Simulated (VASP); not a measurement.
# TaN in VASP: single point with PBE

Aim: the single point of TaN with PBE.

Everything below comes from runs of VASP 6.6.1. Logs are shortened: lines on timing, memory, paths and dates and some standing lists are left out, and cuts for length are marked.

## Step 1: The cell of the first run

The cell holds a wire or tube with vacuum around it, 28 atoms: a = 14.400 Å, b = 15.500 Å, c = 8.767 Å, α = 90.00°, β = 90.00°, γ = 90.00°.

## Step 2: Single point, PBE

Input file INCAR:

```
PREC = Accurate
ENCUT = 520
EDIFF = 1E-6
ISMEAR = 0
SIGMA = 0.05
LREAL = Auto
LASPH = True
NELM = 60
ALGO = Normal
ISIF = 2
LWAVE = False
LCHARG = False
GGA = PE
NBANDS = 132
KPAR = 2
NCORE = 2
```

Input file KPOINTS:

```
regular mesh
0
Gamma
  1 1 7
```

Input file POSCAR:

```
TaN
1.0
   14.4000000000      0.0000000000      0.0000000000
    0.0000000000     15.5000000000      0.0000000000
    0.0000000000      0.0000000000      8.7673010294
Ta N
14 14
Direct
    0.5857844639      0.5000000000      0.1541990075
    0.4420594669      0.3202311236      0.5374715886
    0.4420594669      0.6797688764      0.5374715886
    0.3447185438      0.5000000000      0.8300164025
    0.5579405331      0.3202311236      0.1291950780
    0.5579405331      0.6797688764      0.1291950780
    0.4142155361      0.5000000000      0.5124676592
    0.6552814562      0.5000000000      0.8366502642
    0.4050209400      0.4141548684      0.1930822605
    0.5949790600      0.4141548684      0.4735844061
    0.5000000000      0.6063768050      0.8333333333
    0.4050209400      0.5858451316      0.1930822605
    0.5949790600      0.5858451316      0.4735844061
    0.5000000000      0.3936231950      0.8333333333
    0.3336694080      0.5000000000      0.0484353879
    0.6612064142      0.5000000000      0.3314921846
    0.5518257960      0.3215700358      0.6608122503
    0.5518257960      0.6784299642      0.6608122503
    0.4481742040      0.3215700358      0.0058544164
    0.4481742040      0.6784299642      1.0058544164
    0.3387935858      0.5000000000      0.3351744821
    0.6663305920      0.5000000000      0.6182312788
    0.6260358093      0.5954897977      0.9879417992
    0.5000000000      0.3172342027      0.3333333333
    0.3739641907      0.5954897977      0.6787248675
    0.6260358093      0.4045102023      0.9879417992
    0.5000000000      0.6827657973      0.3333333333
    0.3739641907      0.4045102023      0.6787248675
```

Potentials or basis: VASP PAW PBE potentials, release 64 (Ta_pv, N).

Run with:

```sh
$ cat potpaw_PBE.64/Ta_pv/POTCAR potpaw_PBE.64/N/POTCAR > POTCAR
$ mpirun -np 4 vasp_std > vasp.out
```

OUTCAR:

```text
PREC = Accurate
   ENCUT = 520
   EDIFF = 1E-6
   ISMEAR = 0
   LREAL = Auto
   LASPH = True
   NELM = 60
   ISIF = 2
   GGA = PE

 ion  position               nearest neighbor table
   1  0.586  0.500  0.154-  16 1.90  23 2.16  26 2.16   6 2.82   5 2.82  12 2.94   9 2.94   8 2.96
                            13 3.10  10 3.10  14 3.49  11 3.49
   2  0.442  0.320  0.537-  17 1.92  24 1.98  28 2.05  10 2.70   7 2.82  14 2.95   9 3.39
   3  0.442  0.680  0.537-  18 1.92  27 1.98  25 2.05  13 2.70   7 2.82  11 2.95  12 3.39
   4  0.345  0.500  0.830-  15 1.92  25 2.03  28 2.03  14 2.78  11 2.78   7 2.96   9 3.56  12 3.56

   5  0.558  0.320  0.129-  19 1.92  24 1.98  26 2.05   9 2.70   1 2.82  14 2.95  10 3.39
   6  0.558  0.680  0.129-  20 1.92  27 1.98  23 2.05  12 2.70   1 2.82  11 2.95  13 3.39
   7  0.414  0.500  0.512-  21 1.90  25 2.16  28 2.16   3 2.82   2 2.82  13 2.94  10 2.94   4 2.96
                             9 3.10  12 3.10  14 3.49  11 3.49
   8  0.655  0.500  0.837-  22 1.92  23 2.03  26 2.03  14 2.78  11 2.78   1 2.96  10 3.56  13 3.56

   9  0.405  0.414  0.193-  21 2.06  15 2.11  19 2.27  24 2.37  12 2.66   5 2.70   1 2.94   7 3.10
                             2 3.39  14 3.45   4 3.56
  10  0.595  0.414  0.474-  16 2.06  22 2.11  17 2.27  24 2.37  13 2.66   2 2.70   7 2.94   1 3.10
                             5 3.39  14 3.45   8 3.56
  11  0.500  0.606  0.833-  18 2.02  20 2.02  25 2.27  23 2.27   4 2.78   8 2.78   3 2.95   6 2.95
                            14 3.30  13 3.45  12 3.45   7 3.49   1 3.49
  12  0.405  0.586  0.193-  21 2.06  15 2.11  20 2.27  27 2.37   9 2.66   6 2.70   1 2.94   7 3.10
                             3 3.39  11 3.45   4 3.56
  13  0.595  0.586  0.474-  16 2.06  22 2.11  18 2.27  27 2.37  10 2.66   3 2.70   7 2.94   1 3.10
                             6 3.39  11 3.45   8 3.56
  14  0.500  0.394  0.833-  17 2.02  19 2.02  28 2.27  26 2.27   4 2.78   8 2.78   2 2.95   5 2.95
                            11 3.30  10 3.45   9 3.45   7 3.49   1 3.49
  15  0.334  0.500  0.048-   4 1.92   9 2.11  12 2.11
  16  0.661  0.500  0.331-   1 1.90  10 2.06  13 2.06
  17  0.552  0.322  0.661-   2 1.92  14 2.02  10 2.27
  18  0.552  0.678  0.661-   3 1.92  11 2.02  13 2.27
  19  0.448  0.322  0.006-   5 1.92  14 2.02   9 2.27
  20  0.448  0.678  0.006-   6 1.92  11 2.02  12 2.27
  21  0.339  0.500  0.335-   7 1.90   9 2.06  12 2.06
  22  0.666  0.500  0.618-   8 1.92  10 2.11  13 2.11
  23  0.626  0.595  0.988-   8 2.03   6 2.05   1 2.16  11 2.27
  24  0.500  0.317  0.333-   5 1.98   2 1.98   9 2.37  10 2.37
  25  0.374  0.595  0.679-   4 2.03   3 2.05   7 2.16  11 2.27
  26  0.626  0.405  0.988-   8 2.03   5 2.05   1 2.16  14 2.27
  27  0.500  0.683  0.333-   6 1.98   3 1.98  12 2.37  13 2.37
  28  0.374  0.405  0.679-   4 2.03   2 2.05   7 2.16  14 2.27

  LATTYP: Found a simple orthorhombic cell.
 ALAT       =     8.7673010294
 B/A-ratio  =     1.6424667012
 C/A-ratio  =     1.7679329075

  Lattice vectors:

 A1 = (   0.0000000000,   0.0000000000,   8.7673010294)
 A2 = (  14.4000000000,   0.0000000000,   0.0000000000)
 A3 = (   0.0000000000,  15.5000000000,   0.0000000000)

Analysis of symmetry for initial positions (statically):
=====================================================================
 Subroutine PRICEL returns:
 Original cell was already a primitive cell.

 Routine SETGRP: Setting up the symmetry group for a
 simple orthorhombic supercell.

 Subroutine GETGRP returns: Found  4 space group operations
 (whereof  2 operations were pure point group operations)
 out of a pool of  8 trial point group operations.

The static configuration has the point symmetry C_1h.
 The point group associated with its full space group is C_2h.

Analysis of symmetry for dynamics (positions and initial velocities):
=====================================================================
 Subroutine PRICEL returns:
 Original cell was already a primitive cell.

 Routine SETGRP: Setting up the symmetry group for a
 simple orthorhombic supercell.

 Subroutine GETGRP returns: Found  4 space group operations
 (whereof  2 operations were pure point group operations)
 out of a pool of  8 trial point group operations.

The dynamic configuration has the point symmetry C_1h.
 The point group associated with its full space group is C_2h.

 Subroutine INISYM returns: Found  4 space group operations
 (whereof  2 operations are pure point group operations),
 and found     1 'primitive' translations

----------------------------------------------------------------------------------------

                                     Primitive cell

[... 72 lines left out ...]

 KPOINTS: regular mesh

Automatic generation of k-mesh.
 Grid dimensions read from file:
 generate k-points for:    1    1    7

 Generating k-lattice:

  Cartesian coordinates                     Fractional coordinates (reciprocal lattice)
     0.069444444  0.000000000  0.000000000     1.000000000  0.000000000  0.000000000
     0.000000000  0.064516129  0.000000000     0.000000000  1.000000000  0.000000000
     0.000000000  0.000000000  0.016294313     0.000000000  0.000000000  0.142857143

  Length of vectors
     0.069444444  0.064516129  0.016294313

  Shift w.r.t. Gamma in fractional coordinates (k-lattice)
     0.000000000  0.000000000  0.000000000

 Subroutine IBZKPT returns following result:
 ===========================================

 Found      4 irreducible k-points:

 Following reciprocal coordinates:
            Coordinates               Weight
  0.000000  0.000000  0.000000      1.000000
  0.000000  0.000000  0.142857      2.000000
  0.000000  0.000000  0.285714      2.000000
  0.000000  0.000000  0.428571      2.000000
   k-points           NKPTS =      4   k-points in BZ     NKDIM =      4   number of bands    NBANDS=    132
   number of dos      NEDOS =    301   number of ions     NIONS =     28
   total plane-waves  NPLWV = 907200
   dimension x,y,z NGX =   108 NGY =  120 NGZ =   70
   dimension x,y,z NGXF=   216 NGYF=  240 NGZF=  140
   ions per type =              14  14
   NGX,Y,Z   is equivalent  to a cutoff of  12.47, 12.87, 13.27 a.u.
   NGXF,Y,Z  is equivalent  to a cutoff of  24.94, 25.74, 26.55 a.u.
 SYSTEM =  unknown system
   PREC   = accura    normal or accurate (medium, high low for compatibility)
   ISTART =      0    job   : 0-new  1-cont  2-samecut
   ICHARG =      2    charge: 1-file 2-atom 10-const
   ISPIN  =      1    spin polarized calculation?
   LNONCOLLINEAR =      F non collinear calculations
   LSORBIT =      F    spin-orbit coupling
   LASPH  =      T    aspherical Exc in radial PAW
   ENCUT  =  520.0 eV  38.22 Ry    6.18 a.u.  26.77 28.82 16.30*2*pi/ulx,y,z
   NELM   =     60;   NELMIN=  2; NELMDL= -5     # of ELM steps
   EDIFF  = 0.1E-05   stopping-criterion for ELM
   LREAL  =      T    real-space projection
   EDIFFG = 0.1E-04   stopping-criterion for IOM
   NSW    =      0    number of steps for IOM
   IBRION =     -1    ionic relax: 0-MD 1-quasi-New 2-CG
   NFREE  =      0    steps in history (QN), initial steepest desc. (CG)
   ISIF   =      2    stress and relaxation
   ISYM   =      2    0-nonsym 1-usesym 2-fastsym
   POTIM  = 0.5000    time-step for ionic-motion
   TEBEG  =    0.0;   TEEND  =   0.0 temperature during run
   PSTRESS=    0.0 pullay stress
   NELECT =     224.0000    total number of electrons
   NUPDOWN=      -1.0000    fix difference up-down
   EMIN   =  10.00;   EMAX   =-10.00  energy-range for DOS
   EFERMI =   0.00;   METHOD = LEGACY
   ISMEAR =     0;   SIGMA  =   0.05  broadening in eV -4-tet -1-fermi 0-gaus
   EFERMI_NEDOS =   21; number of points for ismear=-14 and -15
   IALGO  =     38    algorithm
   IMIX   =      4    mixing-type and parameters
     AMIX     =   0.40;   BMIX     =  1.00
     AMIX_MAG =   1.60;   BMIX_MAG =  1.00
  volume/ion in A,a.u.               =      69.89       471.63
  Fermi-wavevector in a.u.,A,eV,Ry     =   0.794885  1.502114  8.596728  0.631842
  Thomas-Fermi vector in A             =   1.901104
   LORBIT       =      0    0 simple, 1 ext, 2 COOP (PROOUT), +10 PAW based schemes
   GGA     = PE    functional components
   LHFCALC =     F    Hartree Fock is set to
   AEXX    =    0.0000 exact exchange contribution
   IVDW    =     0    specifies the selected vdW correction
   LEPSILON=     F    determine dielectric tensor
   LRPA    =     F    only Hartree local field effects (RPA)
 non-spin polarized calculation
 Gauss-broadening in eV      SIGMA  =   0.05
  energy-cutoff  :      520.00
  volume of cell :     1956.86
 maximum number of plane-waves:     52713
 NGX is ok and might be reduce to   108

 number of electron     224.0000009 magnetization

 Free energy of the ion-electron system (eV)
  ---------------------------------------------------
  ext. energy  EPLUGINS =         0.00000000
  ---------------------------------------------------
  free energy    TOTEN  =      -286.69274567 eV

  energy without entropy =     -286.69274544  energy(sigma->0) =     -286.69274556

 E-fermi :  -1.7657     XC(G=0):  -3.2689

 val. band max:       -1.9348498748   @ k =   0.0000   0.0000   0.4286
 cond. band min:      -1.5985270221   @ k =   0.0000   0.0000   0.4286
 fundamental gap:      0.3363228527
 Fermi energy:        -1.7656795193

 k-point     1 :       0.0000    0.0000    0.0000
  band No.  band energies     occupation
      1     -37.4107      2.00000
      2     -37.3924      2.00000
      3     -37.3698      2.00000
      4     -37.2786      2.00000
      5     -37.2547      2.00000
      6     -37.1840      2.00000
[... 497 lines left out ...]
    123      -0.5860      0.00000
    124      -0.5375      0.00000
 [bands above 124 left out]

------------------------ aborting loop because EDIFF is reached ----------------------------------------

  FORCE on cell =-STRESS in cart. coord.  units (eV):
  Direction    XX          YY          ZZ          XY          YZ          ZX
  --------------------------------------------------------------------------------------
  -------------------------------------------------------------------------------------
  Total        1.1547351      0.9005863      2.6224977      0.0000000      0.0000000      0.1081340
  in kB        0.9454375      0.7373536      2.1471658      0.0000000      0.0000000      0.0885345
  external PRESSURE =       1.2766523 kB  Pullay stress =       0.0000000 kB

 VOLUME and BASIS-vectors are now :
 -----------------------------------------------------------------------------
  energy-cutoff  :      520.00
  volume of cell :     1956.86
      direct lattice vectors                 reciprocal lattice vectors
    14.400000000  0.000000000  0.000000000     0.069444444  0.000000000  0.000000000
     0.000000000 15.500000000  0.000000000     0.000000000  0.064516129  0.000000000
     0.000000000  0.000000000  8.767301029     0.000000000  0.000000000  0.114060188

 POSITION                                       TOTAL-FORCE (eV/Angst)
 -----------------------------------------------------------------------------------
      8.43530      7.75000      1.35191        -0.090044      0.000000     -0.070473
      6.36566      4.96358      4.71218        -0.108186     -0.048130     -0.026619
      6.36566     10.53642      4.71218        -0.108186      0.048130     -0.026619
      4.96395      7.75000      7.27700        -0.027212      0.000000     -0.037069
      8.03434      4.96358      1.13269         0.108186     -0.048130      0.026619
      8.03434     10.53642      1.13269         0.108186      0.048130      0.026619
[... 20 lines left out ...]
      7.20000     10.58287      2.92243        -0.000000      0.015083      0.000000
      5.38508      6.26991      5.95059        -0.028640     -0.021511      0.002961
 -----------------------------------------------------------------------------------
    total drift:                               -0.000025      0.000000     -0.000003

  FREE ENERGIE OF THE ION-ELECTRON SYSTEM (eV)
  ---------------------------------------------------
  free  energy   TOTEN  =      -286.6927456713 eV

  energy  without entropy=     -286.6927454431  energy(sigma->0) =     -286.69274556
```

Run time: 16 min. Hardware: 4 MPI ranks of Oxide Virtual Turin-like, shared host; peak memory 1.1 GiB.

What came out:

| Item | Value |
| --- | --- |
| Free energy | -286.6927 eV |
| Largest force | 0.126 eV/Å |
| Band gap on the k mesh | 0.34 eV |

Forces in eV/Å, atoms in the order of the input:
```
Ta  -0.090  0.000 -0.070
Ta  -0.108 -0.048 -0.027
Ta  -0.108  0.048 -0.027
Ta  -0.027  0.000 -0.037
Ta   0.108 -0.048  0.027
Ta   0.108  0.048  0.027
Ta   0.090  0.000  0.070
Ta   0.027  0.000  0.037
Ta   0.009 -0.029 -0.002
Ta  -0.009 -0.029  0.002
Ta   0.000 -0.049  0.000
Ta   0.009  0.029 -0.002
Ta  -0.009  0.029  0.002
Ta   0.000  0.049  0.000
N   -0.030  0.000  0.060
N    0.118  0.000  0.044
N    0.103 -0.040  0.039
N    0.103  0.040  0.039
N   -0.103 -0.040 -0.039
N   -0.103  0.040 -0.039
N   -0.118  0.000 -0.044
N    0.030  0.000 -0.060
N    0.029  0.022 -0.003
N    0.000 -0.015  0.000
N   -0.029  0.022  0.003
N    0.029 -0.022 -0.003
N    0.000  0.015  0.000
N   -0.029 -0.022  0.003
```

Caveat: spin-orbit coupling is left out, which moves the levels of the heavy elements.
